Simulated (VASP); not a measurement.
Runs of VASP 6.6.1 on WS2. The structure is that of space group P-6m2 (No. 187), or close to it. The cells are those of the table. 

| cell | gap on the mesh (eV) | largest force (eV/Å) |
| --- | --- | --- |
| a = 3.146, b = 3.158, c = 16.953 Å, angles 90.0, 90.0, 119.9°, 3 atoms | 1.91 | 0.04 |
| a = 3.146, b = 3.181, c = 16.953 Å, angles 90.0, 90.0, 119.6°, 3 atoms | 1.85 | 0.16 |
| a = 3.146, b = 3.193, c = 16.953 Å, angles 90.0, 90.0, 119.5°, 3 atoms | (a) | 0.22 |
| a = 3.146, b = 3.169, c = 16.953 Å, angles 90.0, 90.0, 119.8°, 3 atoms | 1.88 | 0.10 |

Alike in all rows: task single point; level PBEsol; potentials or basis VASP PAW PBE potentials, release 64 (W_sv, S); no spin polarisation; k mesh 12 × 12 × 2; cutoff (eV) 520; smearing gaussian 0.05 eV.

**Question.** Fill in the values left out.

**Answer.** (a) 1.83.

Caveats: there is no dipole correction, which matters where the two faces differ; the PAW data sets were made with another functional, which shifts forces and pressure a little; spin-orbit coupling is left out, which moves the levels of the heavy elements.

A k mesh can miss the band edges, and the runs leave out spin-orbit coupling on W.

Timing: 4 timed runs behind this (PBEsol single point; inputs of 3 atoms) needed 6.3 to 9.1 min of wall time each, on one MPI rank of AMD EPYC (Zen 3). Launch command: `mpirun -np 1 vasp_std > vasp.out`. The hosts were shared, so the times are rough.
